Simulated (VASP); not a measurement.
## BeAu3: single point with r2SCAN

The system is BeAu3.

```
Be Au
1.0
     4.01171    0.00000    0.00000
     0.00000    4.01171    0.00000
     0.00000    0.00000    4.01171
Be Au
1 3
Direct
  0.00828 0.00822 0.01599
  0.00954 0.49222 0.49868
  0.48644 0.00002 0.47329
  0.48171 0.47848 0.01907
```

| Item | Value |
| --- | --- |
| Program | VASP 6.6.1 |
| Task | single point |
| Functional | r2SCAN |
| Potentials or basis | VASP PAW PBE potentials, release 64 (Be, Au) |
| Cutoff | 520 eV |
| k mesh | 4 × 4 × 4 |
| Occupations | methfessel-paxton, width 0.1 eV |
| Spin | no spin polarisation |
| Dipole correction | no |
| Further INCAR settings | ALGO = Normal; EDIFF = 1e-06; NBANDS = 26 |

| Quantity | Value |
| --- | --- |
| Pressure | -1.4 GPa |
| Largest force | 1.830 eV/Å |
| Band gap on the k mesh | zero (an odd number of electrons rules out a gap without spin polarisation) |

Forces in eV/Å, atoms in the order of the input:
```
Be  -0.005  0.016  0.010
Au  -1.206  0.315  0.742
Au   0.583 -0.819  0.896
Au   0.628  0.488 -1.648
```

Stress tensor (GPa, compression positive):
```
-2.40 -0.32 -0.92
-0.32 -0.48 -1.43
-0.92 -1.43 -1.21
```

Levels at points of the mesh, in eV from the Fermi level:
```
           k point  band 13  band 14  band 15  band 16  band 17  band 18  band 19  band 20  band 21  band 22
(0.00, 0.00, 0.00)    -2.38    -1.99    -1.96    -1.91    -0.02     0.01     0.06     5.19     5.34     5.38
(0.50, 0.00, 0.00)    -3.87    -3.81    -3.68    -3.02    -1.93     3.68     3.99     4.34     5.44     5.53
(0.00, 0.50, 0.00)    -3.83    -3.62    -3.57    -3.02    -1.92     3.86     4.10     4.17     5.23     5.44
(0.00, 0.00, 0.50)    -3.90    -3.72    -3.55    -3.03    -1.94     3.84     4.00     4.14     5.38     5.51
(0.50, 0.50, 0.00)    -4.15    -3.55    -3.48    -3.25    -1.67    -0.59    -0.56     5.75     7.12     7.25
(0.00, 0.50, 0.50)    -4.18    -3.52    -3.47    -3.38    -1.67    -0.58    -0.52     5.82     7.24     7.26
(0.50, 0.00, 0.50)    -4.21    -3.53    -3.45    -3.28    -1.70    -0.55    -0.52     5.88     7.25     7.29
(0.50, 0.50, 0.50)    -2.46    -2.44    -2.24    -2.03    -1.95    -1.83    -0.99     2.31     2.37     2.41
```

Wall time 88 s on 1 thread of Intel(R) Xeon(R) 6975P-C (Granite Rapids), with other jobs on the host, peak memory 0.2 GiB.

Caveat: the k points lie up to 0.39 Å⁻¹ apart, too coarse for converged energies and pressures of a metal; the PAW data sets were made with another functional, which shifts forces and pressure a little; spin-orbit coupling is left out, which moves the levels of the heavy elements.
